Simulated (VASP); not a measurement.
# DyMgF (P3m1) in VASP: further runs

The runs below take DyMgF through single point, with PBE.

Program: VASP 6.6.1. These are calculated values, not measurements. Logs are shortened: lines on timing, memory, paths and dates and some standing lists are left out, and cuts for length are marked.

## 1. The cell of the first run

Symmetry: P3m1, No. 156, trigonal system. Conventional cell: a = 3.407 Å, b = 3.407 Å, c = 6.289 Å, α = 90.00°, β = 90.00°, γ = 120.00°. Dy (site symmetry 3m) has 3 F at 2.56 Å and 3 Mg at 3.25 Å and 6 Dy at 3.41 Å within 3.5 Å. Within 2.7 Å of Mg (site symmetry 3m) lie 1 F at 2.07 Å. Within 2.7 Å of F (site symmetry 3m) lie 1 Mg at 2.07 Å and 3 Dy at 2.56 Å.

The cell was built from a structure type or drawn by symmetry, and may not be a known phase.

## 2. Single point, PBE

INCAR

```
SYSTEM = DyMgF
  ALGO = Normal
  EDIFF = 1E-6
  ENCUT = 600
  GGA = PE
  GGA_COMPAT = .False.
  ISIF = 2
  ISMEAR = 0
  LASPH = .True.
  LCHARG = .False.
  LMAXMIX = 6
  LREAL = .False.
  LWAVE = .False.
  NBANDS = 16
  NELM = 200
  PREC = Accurate
  SIGMA = 0.2
```

KPOINTS

```
k-points
0
Gamma
  6 6 3
  0 0 0
```

POSCAR

```
DyMgF
1.0
    3.4073365772      0.0000000028      0.0000000000
   -1.7036682910      2.9508400337      0.0000000000
    0.0000000000      0.0000000000      6.2885256347
Dy Mg F
1 1 1
Direct
    0.0000000000      0.0000000000      0.2801699055
    0.6666666667      0.3333333333      0.8679668952
    0.6666666667      0.3333333333      0.5395113293
```

Potentials or basis: VASP PAW PBE potentials, release 64 (Dy_3, Mg, F), 4f in core.

Run with:

```console
cat potpaw_PBE.64/Dy_3/POTCAR potpaw_PBE.64/Mg/POTCAR potpaw_PBE.64/F/POTCAR > POTCAR
mpirun -np 1 vasp_std > vasp.out
```

OUTCAR:

```text
SYSTEM = DyMgF
   EDIFF = 1E-6
   ENCUT = 600
   GGA = PE
   ISIF = 2
   ISMEAR = 0
   LASPH = .True.
   LREAL = .False.
   NELM = 200
   PREC = Accurate

 ion  position               nearest neighbor table
   1  0.000  0.000  0.280-   3 2.56   3 2.56   3 2.56   2 3.25   2 3.25   2 3.25
   2  0.667  0.333  0.868-   3 2.07   1 3.25   1 3.25   1 3.25
   3  0.667  0.333  0.540-   2 2.07   1 2.56   1 2.56   1 2.56

  LATTYP: Found a hexagonal cell.
 ALAT       =     3.4073365772
 C/A-ratio  =     1.8455839311

  Lattice vectors:

 A1 = (   3.4073365772,   0.0000000028,   0.0000000000)
 A2 = (  -1.7036682910,   2.9508400337,   0.0000000000)
 A3 = (   0.0000000000,   0.0000000000,   6.2885256347)

Analysis of symmetry for initial positions (statically):
=====================================================================
 Subroutine PRICEL returns:
 Original cell was already a primitive cell.

 Routine SETGRP: Setting up the symmetry group for a
 hexagonal supercell.

 Subroutine GETGRP returns: Found  6 space group operations
 (whereof  6 operations were pure point group operations)
 out of a pool of 24 trial point group operations.

The static configuration has the point symmetry C_3v.

Analysis of symmetry for dynamics (positions and initial velocities):
=====================================================================
 Subroutine PRICEL returns:
 Original cell was already a primitive cell.

 Routine SETGRP: Setting up the symmetry group for a
 hexagonal supercell.

 Subroutine GETGRP returns: Found  6 space group operations
 (whereof  6 operations were pure point group operations)
 out of a pool of 24 trial point group operations.

The dynamic configuration has the point symmetry C_3v.

 Subroutine INISYM returns: Found  6 space group operations
 (whereof  6 operations are pure point group operations),
 and found     1 'primitive' translations

----------------------------------------------------------------------------------------

                                     Primitive cell

  volume of cell :      63.2280

  direct lattice vectors                    reciprocal lattice vectors
     3.407336577  0.000000003  0.000000000     0.293484361  0.169443275  0.000000000
    -1.703668291  2.950840034  0.000000000    -0.000000000  0.338886550  0.000000000
     0.000000000  0.000000000  6.288525635     0.000000000  0.000000000  0.159019786

  length of vectors
     3.407336577  3.407336577  6.288525635     0.338886550  0.338886550  0.159019786

  position of ions in fractional coordinates (direct lattice)
     0.000000000  0.000000000  0.280169906
     0.666666667  0.333333333  0.867966895
     0.666666667  0.333333333  0.539511329

  ion indices of the primitive-cell ions
   primitive index   ion index
                 1           1
                 2           2
                 3           3

----------------------------------------------------------------------------------------

 KPOINTS: k-points

Automatic generation of k-mesh.
 Grid dimensions read from file:
 generate k-points for:    6    6    3

 Generating k-lattice:

  Cartesian coordinates                     Fractional coordinates (reciprocal lattice)
     0.048914060  0.028240546  0.000000000     0.166666667  0.000000000  0.000000000
    -0.000000000  0.056481092  0.000000000     0.000000000  0.166666667  0.000000000
     0.000000000  0.000000000  0.053006595     0.000000000  0.000000000  0.333333333

  Length of vectors
     0.056481092  0.056481092  0.053006595

  Shift w.r.t. Gamma in fractional coordinates (k-lattice)
     0.000000000  0.000000000  0.000000000

 Subroutine IBZKPT returns following result:
 ===========================================

 Found     17 irreducible k-points:

 Following reciprocal coordinates:
            Coordinates               Weight
  0.000000  0.000000  0.000000      1.000000
  0.166667  0.000000  0.000000      6.000000
  0.333333  0.000000  0.000000      6.000000
  0.500000  0.000000  0.000000      3.000000
  0.166667  0.166667  0.000000      6.000000
  0.333333  0.166667  0.000000     12.000000
[... 9 lines left out ...]
 -0.166667  0.500000  0.333333     12.000000
  0.333333  0.333333  0.333333      4.000000
   k-points           NKPTS =     17   k-points in BZ     NKDIM =     17   number of bands    NBANDS=     16
   number of dos      NEDOS =    301   number of ions     NIONS =      3
   total plane-waves  NPLWV =  39200
   dimension x,y,z NGX =    28 NGY =   28 NGZ =   50
   dimension x,y,z NGXF=    56 NGYF=   56 NGZF=  100
   ions per type =               1   1   1
   NGX,Y,Z   is equivalent  to a cutoff of  13.66, 13.66, 13.22 a.u.
   NGXF,Y,Z  is equivalent  to a cutoff of  27.32, 27.32, 26.44 a.u.
 SYSTEM =  DyMgF
   PREC   = accura    normal or accurate (medium, high low for compatibility)
   ISTART =      0    job   : 0-new  1-cont  2-samecut
   ICHARG =      2    charge: 1-file 2-atom 10-const
   ISPIN  =      1    spin polarized calculation?
   LNONCOLLINEAR =      F non collinear calculations
   LSORBIT =      F    spin-orbit coupling
   LASPH  =      T    aspherical Exc in radial PAW
   ENCUT  =  600.0 eV  44.10 Ry    6.64 a.u.   6.81  6.81 12.56*2*pi/ulx,y,z
   NELM   =    200;   NELMIN=  2; NELMDL= -5     # of ELM steps
   EDIFF  = 0.1E-05   stopping-criterion for ELM
   LREAL  =      F    real-space projection
   EDIFFG = 0.1E-04   stopping-criterion for IOM
   NSW    =      0    number of steps for IOM
   IBRION =     -1    ionic relax: 0-MD 1-quasi-New 2-CG
   NFREE  =      0    steps in history (QN), initial steepest desc. (CG)
   ISIF   =      2    stress and relaxation
   ISYM   =      2    0-nonsym 1-usesym 2-fastsym
   POTIM  = 0.5000    time-step for ionic-motion
   TEBEG  =    0.0;   TEEND  =   0.0 temperature during run
   PSTRESS=    0.0 pullay stress
   NELECT =      18.0000    total number of electrons
   NUPDOWN=      -1.0000    fix difference up-down
   EMIN   =  10.00;   EMAX   =-10.00  energy-range for DOS
   EFERMI =   0.00;   METHOD = LEGACY
   ISMEAR =     0;   SIGMA  =   0.20  broadening in eV -4-tet -1-fermi 0-gaus
   EFERMI_NEDOS =   21; number of points for ismear=-14 and -15
   IALGO  =     38    algorithm
   IMIX   =      4    mixing-type and parameters
     AMIX     =   0.40;   BMIX     =  1.00
     AMIX_MAG =   1.60;   BMIX_MAG =  1.00
  volume/ion in A,a.u.               =      21.08       142.23
  Fermi-wavevector in a.u.,A,eV,Ry     =   1.076951  2.035142 15.780347  1.159823
  Thomas-Fermi vector in A             =   2.212849
   LORBIT       =      0    0 simple, 1 ext, 2 COOP (PROOUT), +10 PAW based schemes
   GGA     = PE    functional components
   LHFCALC =     F    Hartree Fock is set to
   AEXX    =    0.0000 exact exchange contribution
   IVDW    =     0    specifies the selected vdW correction
   LEPSILON=     F    determine dielectric tensor
   LRPA    =     F    only Hartree local field effects (RPA)
 non-spin polarized calculation
 Gauss-broadening in eV      SIGMA  =   0.20
  energy-cutoff  :      600.00
  volume of cell :       63.23
 maximum number of plane-waves:      2127
 NGX is ok and might be reduce to    28
   NGX = 13   NGY = 13   NGZ = 25

 number of electron      18.0000007 magnetization

 Free energy of the ion-electron system (eV)
  ---------------------------------------------------
  ext. energy  EPLUGINS =         0.00000000
  ---------------------------------------------------
  free energy    TOTEN  =       -12.46339035 eV

  energy without entropy =      -12.43569470  energy(sigma->0) =      -12.44954252

 E-fermi :   3.1799     XC(G=0):  -9.2550

 val. band max:        3.1763357832   @ k =   0.1667   0.1667   0.0000
 cond. band min:       3.1863236365   @ k =   0.5000   0.0000   0.3333
 fundamental gap:      0.0099878533
 Fermi energy:         3.1798612582

 k-point     1 :       0.0000    0.0000    0.0000
  band No.  band energies     occupation
      1     -22.5370      2.00000
      2     -20.2656      2.00000
      3     -19.9574      2.00000
      4     -19.9574      2.00000
      5      -4.6749      2.00000
      6      -3.4398      2.00000
[... 8 lines left out ...]
     15       7.7241      0.00000
     16      12.8692      0.00000

 k-point     2 :       0.1667    0.0000    0.0000
  band No.  band energies     occupation
      1     -22.5046      2.00000
      2     -20.3386      2.00000
      3     -20.0684      2.00000
      4     -20.0022      2.00000
      5      -4.5810      2.00000
      6      -3.7177      2.00000
[... 8 lines left out ...]
     15       7.9510      0.00000
     16      10.7054      0.00000

 k-point     3 :       0.3333    0.0000    0.0000
  band No.  band energies     occupation
      1     -22.4531      2.00000
      2     -20.4894      2.00000
      3     -20.2552      2.00000
      4     -20.0905      2.00000
      5      -4.4587      2.00000
      6      -4.0997      2.00000
[... 8 lines left out ...]
     15       8.4141      0.00000
     16       8.8607      0.00000

 k-point     4 :       0.5000    0.0000    0.0000
  band No.  band energies     occupation
      1     -22.4372      2.00000
      2     -20.5419      2.00000
      3     -20.3539      2.00000
      4     -20.1339      2.00000
      5      -4.3773      2.00000
      6      -4.3045      2.00000
[... 8 lines left out ...]
     15       9.2742      0.00000
     16       9.7093      0.00000

 k-point     5 :       0.1667    0.1667    0.0000
  band No.  band energies     occupation
      1     -22.4618      2.00000
      2     -20.4378      2.00000
      3     -20.2212      2.00000
      4     -20.0782      2.00000
      5      -4.4775      2.00000
      6      -3.9643      2.00000
[... 8 lines left out ...]
     15       8.6260      0.00000
     16       9.2632      0.00000

 k-point     6 :       0.3333    0.1667    0.0000
  band No.  band energies     occupation
      1     -22.4268      2.00000
      2     -20.5018      2.00000
      3     -20.3706      2.00000
      4     -20.1760      2.00000
      5      -4.3767      2.00000
      6      -4.1742      2.00000
[... 8 lines left out ...]
     15       9.2419      0.00000
     16       9.4554      0.00000

 k-point     7 :       0.3333    0.3333    0.0000
  band No.  band energies     occupation
      1     -22.4074      2.00000
      2     -20.4802      2.00000
      3     -20.4172      2.00000
      4     -20.2679      2.00000
      5      -4.3205      2.00000
      6      -4.0821      2.00000
[... 8 lines left out ...]
     15       8.2579      0.00000
     16       9.2677      0.00000

 k-point     8 :       0.0000    0.0000    0.3333
  band No.  band energies     occupation
      1     -22.5392      2.00000
      2     -20.2620      2.00000
      3     -19.9574      2.00000
      4     -19.9574      2.00000
      5      -4.7834      2.00000
      6      -3.4399      2.00000
[... 8 lines left out ...]
     15       8.1212      0.00000
     16      12.9039      0.00000

 k-point     9 :       0.1667    0.0000    0.3333
  band No.  band energies     occupation
      1     -22.5061      2.00000
      2     -20.3366      2.00000
      3     -20.0681      2.00000
      4     -20.0022      2.00000
      5      -4.6426      2.00000
      6      -3.6935      2.00000
[... 8 lines left out ...]
     15       9.3205      0.00000
     16      11.1839      0.00000
[... 39 lines left out ...]
 k-point    12 :       0.0000    0.3333    0.3333
  band No.  band energies     occupation
      1     -22.4532      2.00000
      2     -20.4899      2.00000
      3     -20.2547      2.00000
      4     -20.0904      2.00000
      5      -4.4715      2.00000
      6      -4.0871      2.00000
[... 8 lines left out ...]
     15       8.2226      0.00000
     16      11.2134      0.00000

 k-point    13 :       0.5000    0.0000    0.3333
  band No.  band energies     occupation
      1     -22.4364      2.00000
      2     -20.5432      2.00000
      3     -20.3539      2.00000
      4     -20.1339      2.00000
      5      -4.3773      2.00000
      6      -4.2873      2.00000
[... 8 lines left out ...]
     15       9.7207      0.00000
     16      10.7765      0.00000

 k-point    14 :       0.1667    0.1667    0.3333
  band No.  band energies     occupation
      1     -22.4622      2.00000
      2     -20.4377      2.00000
      3     -20.2208      2.00000
      4     -20.0782      2.00000
      5      -4.4920      2.00000
      6      -3.9496      2.00000
[... 8 lines left out ...]
     15       8.8177      0.00000
     16      10.2739      0.00000

 k-point    15 :       0.3333    0.1667    0.3333
  band No.  band energies     occupation
      1     -22.4262      2.00000
      2     -20.5027      2.00000
      3     -20.3705      2.00000
      4     -20.1765      2.00000
      5      -4.3670      2.00000
      6      -4.1685      2.00000
[... 8 lines left out ...]
     15       9.2695      0.00000
     16      10.2149      0.00000

 k-point    16 :      -0.1667    0.5000    0.3333
  band No.  band energies     occupation
      1     -22.4262      2.00000
      2     -20.5027      2.00000
      3     -20.3704      2.00000
      4     -20.1765      2.00000
      5      -4.3758      2.00000
      6      -4.1657      2.00000
[... 8 lines left out ...]
     15       9.2827      0.00000
     16      10.2578      0.00000

 k-point    17 :       0.3333    0.3333    0.3333
  band No.  band energies     occupation
      1     -22.4064      2.00000
      2     -20.4802      2.00000
      3     -20.4174      2.00000
      4     -20.2694      2.00000
      5      -4.3155      2.00000
      6      -4.0901      2.00000
[... 8 lines left out ...]
     15       8.5376      0.00000
     16       9.8180      0.00000

------------------------ aborting loop because EDIFF is reached ----------------------------------------

  FORCE on cell =-STRESS in cart. coord.  units (eV):
  Direction    XX          YY          ZZ          XY          YZ          ZX
  --------------------------------------------------------------------------------------
  -------------------------------------------------------------------------------------
  Total        0.0909297      0.0909297     -0.2630142      0.0000000      0.0000000      0.0000000
  in kB        2.3041289      2.3041289     -6.6646935      0.0000000      0.0000000      0.0000000
  external PRESSURE =      -0.6854786 kB  Pullay stress =       0.0000000 kB

 VOLUME and BASIS-vectors are now :
 -----------------------------------------------------------------------------
  energy-cutoff  :      600.00
  volume of cell :       63.23
      direct lattice vectors                 reciprocal lattice vectors
     3.407336577  0.000000003  0.000000000     0.293484361  0.169443275  0.000000000
    -1.703668291  2.950840034  0.000000000    -0.000000000  0.338886550  0.000000000
     0.000000000  0.000000000  6.288525635     0.000000000  0.000000000  0.159019786

 POSITION                                       TOTAL-FORCE (eV/Angst)
 -----------------------------------------------------------------------------------
      0.00000      0.00000      1.76186         0.000000     -0.000000      0.058175
      1.70367      0.98361      5.45823         0.000000     -0.000000     -0.119356
      1.70367      0.98361      3.39273        -0.000000      0.000000      0.061181
 -----------------------------------------------------------------------------------
    total drift:                               -0.000001      0.000000      0.000137

  FREE ENERGIE OF THE ION-ELECTRON SYSTEM (eV)
  ---------------------------------------------------
  free  energy   TOTEN  =       -12.4633903469 eV

  energy  without entropy=      -12.4356947015  energy(sigma->0) =      -12.44954252
```

Run time: 11 s. Hardware: 1 thread of AMD EPYC 9R45 (Zen 5), shared host; peak memory 0.17 GiB.

What came out:

* Free energy: -12.4634 eV
* Pressure: -0.1 GPa
* Largest force: 0.119 eV/Å
* Band gap on the k mesh: zero (bands 9 and 10 overlap by 0.07 eV)

Forces on the atoms (eV/Å):
```
Dy   0.000  0.000  0.058
Mg   0.000  0.000 -0.119
F    0.000  0.000  0.061
```

Levels at points of the mesh, in eV from the Fermi level:
```tsv
k point	band 7	band 8	band 9	band 10	band 11	band 12
(0.00, 0.00, 0.00)	-6.62	-4.92	-1.23	1.58	2.28	2.28
(0.50, 0.00, 0.00)	-6.77	-1.39	-1.03	-0.07	2.26	3.69
```

Caveat: spin-orbit coupling is left out, which moves the levels of the heavy elements; the 4f electrons are frozen in the core, so they carry no moment and show no levels; the run has no spin polarisation. Spin polarisation is off, so any magnetic state and its effect on volume and gap are missing.

(Continued in part 2 of 2.)
